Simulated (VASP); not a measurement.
Here is a VASP 6.6.1 calculation.

INCAR

```
SYSTEM = Ti
ALGO     = Fast           ! electronic algorithm
EDIFF    = 1E-6           ! SCF threshold, eV
ENCUT    = 520            ! plane-wave cutoff, eV
GGA      = CA             ! functional
ISIF     = 2              ! what is computed and relaxed
ISMEAR   = 0              ! smearing method
LASPH    = .True.         ! aspherical terms in the spheres
LCHARG   = .False.        ! write CHGCAR
LREAL    = .False.        ! projectors in reciprocal space
LWAVE    = .False.        ! write WAVECAR
NBANDS   = 25             ! bands
NELM     = 100            ! most SCF steps
PREC     = Accurate       ! precision mode
SIGMA    = 0.15           ! smearing width, eV
```

File KPOINTS:

```
k-points
0
Gamma
  12 12 14
  0 0 0
```

POSCAR

```
Ti
1.0
    4.5253908494      0.0000000000      0.0000000000
   -2.2626954247      3.9191034376      0.0000000000
    0.0000000000      0.0000000000      2.8167056119
Ti
3
Direct
    0.0000000000      0.0000000000      0.0000000000
    0.3333333333      0.6666666667      0.5000000000
    0.6666666667      0.3333333333      0.5000000000
```

Potentials or basis: VASP PAW LDA potentials, release 64 (Ti_sv).

Run with:

```bash
$ cat potpaw_LDA.64/Ti_sv/POTCAR > POTCAR
$ mpirun -np 1 vasp_std > vasp.out
```

Q: Predict the band gap on the k mesh.

A: Zero (bands 18 and 19 overlap by 0.34 eV).

Q: What does it give for the pressure?

A: -6.0 GPa.

Stress tensor (GPa, compression positive):
```
-5.87  0.00  0.00
 0.00 -5.87  0.00
 0.00  0.00 -6.17
```

Caveat: the cell stands under tension.

Time and hardware: the LDA single point behind this (3 atoms in its input) took 9.4 min (wall time) on one MPI rank of Intel Xeon 8259CL. The host was shared with other jobs, which can slow a run.
